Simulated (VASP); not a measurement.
# Bi (Fm-3m) in VASP: settings compared, part 2 of 2

VASP 6.6.1. Earlier steps stand in the parts before.

### 3 Single point, PBE (34.28 Å³/atom)

This run uses another cell than the first one, of 34.28 Å³/atom.

File INCAR:

```
PREC     = Accurate       # precision mode
ENCUT    = 500            # plane-wave cutoff, eV
EDIFF    = 1E-6           # SCF threshold, eV
ISMEAR   = 0              # smearing method
SIGMA    = 0.05           # smearing width, eV
LREAL    = False          # projectors in reciprocal space
LASPH    = True           # aspherical terms in the spheres
NELM     = 120            # most SCF steps
ALGO     = Normal         # electronic algorithm
ISIF     = 2              # what is computed and relaxed
LWAVE    = False          # write WAVECAR
LCHARG   = False          # write CHGCAR
GGA      = PE             # functional
NBANDS   = 14             # bands
GGA_COMPAT= False
```

File KPOINTS:

```
Automatic mesh
0
Gamma
  6 6 6
```

File POSCAR:

```
Bi
1.0
    0.0000000000      2.5782501470      2.5782501470
    2.5782501470      0.0000000000      2.5782501470
    2.5782501470      2.5782501470      0.0000000000
Bi
1
Direct
    0.0000000000      0.0000000000      0.0000000000
```

Potentials or basis: VASP PAW PBE potentials, release 64 (Bi_d).

The run is started by

```bash
$ cat potpaw_PBE.64/Bi_d/POTCAR > POTCAR
$ mpirun -np 1 vasp_std > vasp.out
```

OUTCAR:

```text
PREC = Accurate
   ENCUT = 500
   EDIFF = 1E-6
   ISMEAR = 0
   LREAL = False
   LASPH = True
   NELM = 120
   ISIF = 2
   GGA = PE

 ion  position               nearest neighbor table
   1  0.000  0.000  0.000-

  LATTYP: Found a face centered cubic cell.
 ALAT       =     5.1565002940

  Lattice vectors:

 A1 = (   0.0000000000,   2.5782501470,   2.5782501470)
 A2 = (   2.5782501470,   0.0000000000,   2.5782501470)
 A3 = (   2.5782501470,   2.5782501470,   0.0000000000)

Analysis of symmetry for initial positions (statically):
=====================================================================
 Subroutine PRICEL returns:
 Original cell was already a primitive cell.

 Routine SETGRP: Setting up the symmetry group for a
 face centered cubic supercell.

 Subroutine GETGRP returns: Found 48 space group operations
 (whereof 48 operations were pure point group operations)
 out of a pool of 48 trial point group operations.

The static configuration has the point symmetry O_h .

Analysis of symmetry for dynamics (positions and initial velocities):
=====================================================================
 Subroutine PRICEL returns:
 Original cell was already a primitive cell.

 Routine SETGRP: Setting up the symmetry group for a
 face centered cubic supercell.

 Subroutine GETGRP returns: Found 48 space group operations
 (whereof 48 operations were pure point group operations)
 out of a pool of 48 trial point group operations.

The dynamic configuration has the point symmetry O_h .

 Subroutine INISYM returns: Found 48 space group operations
 (whereof 48 operations are pure point group operations),
 and found     1 'primitive' translations

----------------------------------------------------------------------------------------

                                     Primitive cell

  volume of cell :      34.2772

  direct lattice vectors                    reciprocal lattice vectors
     0.000000000  2.578250147  2.578250147    -0.193929980  0.193929980  0.193929980
     2.578250147  0.000000000  2.578250147     0.193929980 -0.193929980  0.193929980
     2.578250147  2.578250147  0.000000000     0.193929980  0.193929980 -0.193929980

  length of vectors
     3.646196325  3.646196325  3.646196325     0.335896579  0.335896579  0.335896579

  position of ions in fractional coordinates (direct lattice)
     0.000000000  0.000000000  0.000000000

  ion indices of the primitive-cell ions
   primitive index   ion index
                 1           1

----------------------------------------------------------------------------------------

 KPOINTS: Automatic mesh

Automatic generation of k-mesh.
 Grid dimensions read from file:
 generate k-points for:    6    6    6

 Generating k-lattice:

  Cartesian coordinates                     Fractional coordinates (reciprocal lattice)
    -0.032321663  0.032321663  0.032321663     0.166666667  0.000000000  0.000000000
     0.032321663 -0.032321663  0.032321663     0.000000000  0.166666667  0.000000000
     0.032321663  0.032321663 -0.032321663     0.000000000  0.000000000  0.166666667

  Length of vectors
     0.055982763  0.055982763  0.055982763

  Shift w.r.t. Gamma in fractional coordinates (k-lattice)
     0.000000000  0.000000000  0.000000000

 Subroutine IBZKPT returns following result:
 ===========================================

 Found     16 irreducible k-points:

 Following reciprocal coordinates:
            Coordinates               Weight
  0.000000  0.000000  0.000000      1.000000
  0.166667  0.000000  0.000000      8.000000
  0.333333  0.000000  0.000000      8.000000
  0.500000  0.000000  0.000000      4.000000
  0.166667  0.166667  0.000000      6.000000
  0.333333  0.166667  0.000000     24.000000
[... 8 lines left out ...]
 -0.333333  0.333333  0.166667     24.000000
 -0.333333  0.500000  0.166667     12.000000
   k-points           NKPTS =     16   k-points in BZ     NKDIM =     16   number of bands    NBANDS=     14
   number of dos      NEDOS =    301   number of ions     NIONS =      1
   total plane-waves  NPLWV =  21952
   dimension x,y,z NGX =    28 NGY =   28 NGZ =   28
   dimension x,y,z NGXF=    56 NGYF=   56 NGZF=   56
   ions per type =               1
   NGX,Y,Z   is equivalent  to a cutoff of  12.77, 12.77, 12.77 a.u.
   NGXF,Y,Z  is equivalent  to a cutoff of  25.53, 25.53, 25.53 a.u.
 SYSTEM =  unknown system
   PREC   = accura    normal or accurate (medium, high low for compatibility)
   ISTART =      0    job   : 0-new  1-cont  2-samecut
   ICHARG =      2    charge: 1-file 2-atom 10-const
   ISPIN  =      1    spin polarized calculation?
   LNONCOLLINEAR =      F non collinear calculations
   LSORBIT =      F    spin-orbit coupling
   LASPH  =      T    aspherical Exc in radial PAW
   ENCUT  =  500.0 eV  36.75 Ry    6.06 a.u.   6.65  6.65  6.65*2*pi/ulx,y,z
   NELM   =    120;   NELMIN=  2; NELMDL= -5     # of ELM steps
   EDIFF  = 0.1E-05   stopping-criterion for ELM
   LREAL  =      F    real-space projection
   EDIFFG = 0.1E-04   stopping-criterion for IOM
   NSW    =      0    number of steps for IOM
   IBRION =     -1    ionic relax: 0-MD 1-quasi-New 2-CG
   NFREE  =      0    steps in history (QN), initial steepest desc. (CG)
   ISIF   =      2    stress and relaxation
   ISYM   =      2    0-nonsym 1-usesym 2-fastsym
   POTIM  = 0.5000    time-step for ionic-motion
   TEBEG  =    0.0;   TEEND  =   0.0 temperature during run
   PSTRESS=    0.0 pullay stress
   NELECT =      15.0000    total number of electrons
   NUPDOWN=      -1.0000    fix difference up-down
   EMIN   =  10.00;   EMAX   =-10.00  energy-range for DOS
   EFERMI =   0.00;   METHOD = LEGACY
   ISMEAR =     0;   SIGMA  =   0.05  broadening in eV -4-tet -1-fermi 0-gaus
   EFERMI_NEDOS =   21; number of points for ismear=-14 and -15
   IALGO  =     38    algorithm
   IMIX   =      4    mixing-type and parameters
     AMIX     =   0.40;   BMIX     =  1.00
     AMIX_MAG =   1.60;   BMIX_MAG =  1.00
  volume/ion in A,a.u.               =      34.28       231.31
  Fermi-wavevector in a.u.,A,eV,Ry     =   1.242902  2.348744 21.018351  1.544805
  Thomas-Fermi vector in A             =   2.377236
   LORBIT       =      0    0 simple, 1 ext, 2 COOP (PROOUT), +10 PAW based schemes
   GGA     = PE    functional components
   LHFCALC =     F    Hartree Fock is set to
   AEXX    =    0.0000 exact exchange contribution
   IVDW    =     0    specifies the selected vdW correction
   LEPSILON=     F    determine dielectric tensor
   LRPA    =     F    only Hartree local field effects (RPA)
 non-spin polarized calculation
 Gauss-broadening in eV      SIGMA  =   0.05
  energy-cutoff  :      500.00
  volume of cell :       34.28
 maximum number of plane-waves:       893
 NGX is ok and might be reduce to    28

 number of electron      15.0000003 magnetization

 Free energy of the ion-electron system (eV)
  ---------------------------------------------------
  ext. energy  EPLUGINS =         0.00000000
  ---------------------------------------------------
  free energy    TOTEN  =        -3.71635478 eV

  energy without entropy =       -3.71337487  energy(sigma->0) =       -3.71486482

 E-fermi :   7.0582     XC(G=0):  -9.8447

 val. band max:        7.0469157216   @ k =  -0.3333   0.1667   0.0000
 cond. band min:       7.1917630470   @ k =   0.5000   0.5000   0.0000
 fundamental gap:      0.1448473254
 Fermi energy:         7.0581794841

 k-point     1 :       0.0000    0.0000    0.0000
  band No.  band energies     occupation
      1     -16.2104      2.00000
      2     -16.2104      2.00000
      3     -16.2104      2.00000
      4     -16.1617      2.00000
      5     -16.1617      2.00000
      6      -6.1389      2.00000
      7      11.1666      0.00000
      8      11.1666      0.00000
      9      11.1666      0.00000
     10      14.6164      0.00000
     11      15.9506      0.00000
     12      17.1710      0.00000
     13      17.1710      0.00000
     14      17.1710      0.00000
[... 239 lines left out ...]
 k-point    16 :      -0.3333    0.5000    0.1667
  band No.  band energies     occupation
      1     -16.2213      2.00000
      2     -16.2035      2.00000
      3     -16.1369      2.00000
      4     -16.1310      2.00000
      5     -16.0935      2.00000
      6      -2.8227      2.00000
      7       3.5363      2.00000
      8       5.4594      2.00000
      9       6.1438      2.00000
     10      13.6265      0.00000
     11      14.7789      0.00000
     12      19.4883      0.00000
     13      19.7445      0.00000
     14      24.4798      0.00000

------------------------ aborting loop because EDIFF is reached ----------------------------------------

  FORCE on cell =-STRESS in cart. coord.  units (eV):
  Direction    XX          YY          ZZ          XY          YZ          ZX
  --------------------------------------------------------------------------------------
  -------------------------------------------------------------------------------------
  Total       -0.7868452     -0.7868452     -0.7868452     -0.0000000      0.0000000     -0.0000000
  in kB      -36.7785616    -36.7785616    -36.7785616     -0.0000000      0.0000000     -0.0000000
  external PRESSURE =     -36.7785616 kB  Pullay stress =       0.0000000 kB

 VOLUME and BASIS-vectors are now :
 -----------------------------------------------------------------------------
  energy-cutoff  :      500.00
  volume of cell :       34.28
      direct lattice vectors                 reciprocal lattice vectors
     0.000000000  2.578250147  2.578250147    -0.193929980  0.193929980  0.193929980
     2.578250147  0.000000000  2.578250147     0.193929980 -0.193929980  0.193929980
     2.578250147  2.578250147  0.000000000     0.193929980  0.193929980 -0.193929980

 POSITION                                       TOTAL-FORCE (eV/Angst)
 -----------------------------------------------------------------------------------
      0.00000      0.00000      0.00000        -0.000000     -0.000000     -0.000000
 -----------------------------------------------------------------------------------
    total drift:                               -0.000000     -0.000000     -0.000000

  FREE ENERGIE OF THE ION-ELECTRON SYSTEM (eV)
  ---------------------------------------------------
  free  energy   TOTEN  =        -3.7163547767 eV

  energy  without entropy=       -3.7133748655  energy(sigma->0) =       -3.71486482
```

Wall time 8.8 s (1 thread of Intel Xeon 8481C, shared host); peak memory 0.15 GiB.

What came out:

| Property | Result |
| --- | --- |
| Free energy | -3.7164 eV |
| Pressure | -3.7 GPa |
| Band gap on the k mesh | zero (an odd number of electrons rules out a gap without spin polarisation) |

Levels at points of the mesh, in eV from the Fermi level:
| k point | band 5 | band 6 | band 7 | band 8 | band 9 | band 10 |
| --- | --- | --- | --- | --- | --- | --- |
| (0.00, 0.00, 0.00) | -23.22 | -13.20 | 4.11 | 4.11 | 4.11 | 7.56 |
| (0.50, 0.00, 0.00) | -23.17 | -10.82 | -4.95 | 2.75 | 2.75 | 6.57 |
| (0.50, 0.50, 0.00) | -23.15 | -9.92 | -4.23 | 0.13 | 0.13 | 3.78 |

Caveat: the cell stands under tension; spin-orbit coupling is left out, which moves the levels of the heavy elements.

The gap in the log of VASP goes by the Fermi energy; the results here count the filled bands.